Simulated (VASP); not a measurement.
TaC: single point with PBE

The system is TaC.

```
CELL_PARAMETERS angstrom
0.00000 2.23744 2.23744
2.23744 0.00000 2.23744
2.23744 2.23744 0.00000
ATOMIC_POSITIONS crystal
Ta 0.00000 0.00000 0.00000
C 0.50000 0.50000 0.50000
```

* Program: VASP 6.6.1
* Task: single point
* Functional: PBE
* Potentials or basis: VASP PAW PBE potentials, release 64 (Ta_pv, C)
* Cutoff: 600 eV
* k mesh: 10 × 10 × 10
* Occupations: fermi-dirac, width 0.05 eV
* Spin: no spin polarisation
* Dipole correction: no
* Further INCAR settings: ALGO = Normal; EDIFF = 1e-06; NBANDS = 14

```json
{"Pressure": "0.6 GPa", "Band gap on the k mesh": "zero (an odd number of electrons rules out a gap without spin polarisation)"}
```

Levels at points of the mesh, in eV from the Fermi level:
```csv
k point,band 5,band 6,band 7,band 8,band 9,band 10,band 11,band 12
"(0.00, 0.00, 0.00)",-1.26,-1.26,-1.26,-0.43,-0.43,-0.43,0.69,0.69
"(0.50, 0.00, 0.00)",-8.60,-5.37,-5.37,2.72,2.72,3.68,5.40,9.84
"(0.50, 0.50, 0.00)",-4.57,-4.42,-1.72,-1.72,2.61,4.06,4.06,6.78
```

Wall time 11 s on 1 thread of Intel(R) Xeon(R) Platinum 8488C (Sapphire Rapids), with other jobs on the host, peak memory 0.17 GiB.

Caveat: spin-orbit coupling is left out, which moves the levels of the heavy elements.
